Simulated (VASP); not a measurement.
MgSe, 2 atoms in the cell. The structure is cubic, space group F-43m (No. 216). The conventional cell has a = 5.947 Å, b = 5.947 Å, c = 5.947 Å, α = 90.00°, β = 90.00°, γ = 90.00°. Within 3.4 Å of Mg (site symmetry -43m) lie 4 Se at 2.58 Å. Within 3.4 Å of Se (site symmetry -43m) lie 4 Mg at 2.58 Å. 

| Quantity | Value |
| --- | --- |
| Program | VASP 6.6.1 |
| Task | single point |
| Functional | r2SCAN |
| Potentials or basis | VASP PAW PBE potentials, release 64 (Mg, Se) |
| Cutoff | 660 eV |
| k mesh | 4 × 4 × 4 |
| Occupations | gaussian, width 0.01 eV |
| Spin | no spin polarisation |
| Dipole correction | no |
| Further INCAR settings | ALGO = Normal; EDIFF = 1e-06; NBANDS = 11 |

Potentials or basis: VASP PAW PBE potentials, release 64 (Mg, Se).

Run with:

```bash
$ cat potpaw_PBE.64/Mg/POTCAR potpaw_PBE.64/Se/POTCAR > POTCAR
$ cp INCAR.step1 INCAR
$ mpirun -np 1 vasp_std > vasp.out
$ cp INCAR.step2 INCAR
$ mpirun -np 1 vasp_std > vasp.out
```

Hardware: 1 thread of AMD EPYC 7R43 64-Core Processor (Zen 3) (shared host).

How long does it take, and how much memory?

It took 35 s on 1 thread of AMD EPYC 7R43 64-Core Processor (Zen 3), on a shared host, peak memory 0.19 GiB. Counts: k points 8.
